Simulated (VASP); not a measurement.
The system is SrCoN2.

```xyz
4
Lattice="4.0590 0.0000 0.0000 0.0000 4.0590 0.0000 0.0000 0.0000 3.7607" Properties=species:S:1:pos:R:3 pbc="T T T"
Sr    2.0295    2.0295    1.8803
Co    0.0000    0.0000    0.0000
N     2.0295    0.0000    0.0000
N     0.0000    2.0295    0.0000
```

| Quantity | Value |
| --- | --- |
| Program | VASP 6.6.1 |
| Task | relaxation of cell and atoms |
| Functional | PBE |
| Potentials or basis | VASP PAW PBE potentials, release 64 (Sr_sv, Co, N) |
| Cutoff | 600 eV |
| k mesh | 4 × 4 × 4 |
| Occupations | gaussian, width 0.1 eV |
| Spin | collinear spin, ferromagnetic start |
| Starting moments | [0.0, 3.0, 0.0, 0.0] μB |

At the start: pressure -13.3 GPa; volume 15.49 Å³/atom.

Question: Where does the relaxation end?

Answer: Over 8 steps the energy falls by 175.7 meV/atom and the volume is 13.66 Å³/atom (-11.8 %); space group P4/mmm (No. 123, to 0.1 Å) before and after; moment 2.08 μB per cell.

Step by step:
```csv
step,energy change (eV),largest force (eV/Å),pressure (GPa),volume (Å³)
1,0.0000,0.0000,-13.26,61.96
2,-0.5651,0.0000,5.73,51.03
3,-0.6314,0.0000,3.34,52.49
4,-0.6338,0.0000,2.43,52.99
5,-0.6856,0.0000,1.30,53.83
6,-0.7025,0.0000,-0.46,54.72
7,-0.7027,0.0000,-0.36,54.61
8,-0.7028,0.0000,-0.37,54.64
```

Final structure:
```
CELL_PARAMETERS angstrom
3.71908 0.00000 0.00000
0.00000 3.71908 0.00000
0.00000 0.00000 3.95073
ATOMIC_POSITIONS crystal
Sr 0.50000 0.50000 0.50000
Co 0.00000 0.00000 0.00000
N 0.50000 0.00000 0.00000
N 0.00000 0.50000 0.00000
```

Caveat: the k points lie up to 0.42 Å⁻¹ apart in the final cell; a cell with one magnetic atom can't hold antiferromagnetic order, which such compounds often take.

The PBE cell relaxation behind this (4 atoms in its input) needed 3.7 min on one MPI rank of Intel Xeon 6975P-C (Granite Rapids). Launch command: `mpirun -np 1 vasp_std > vasp.out`. The host was shared with other jobs, which can slow a run.
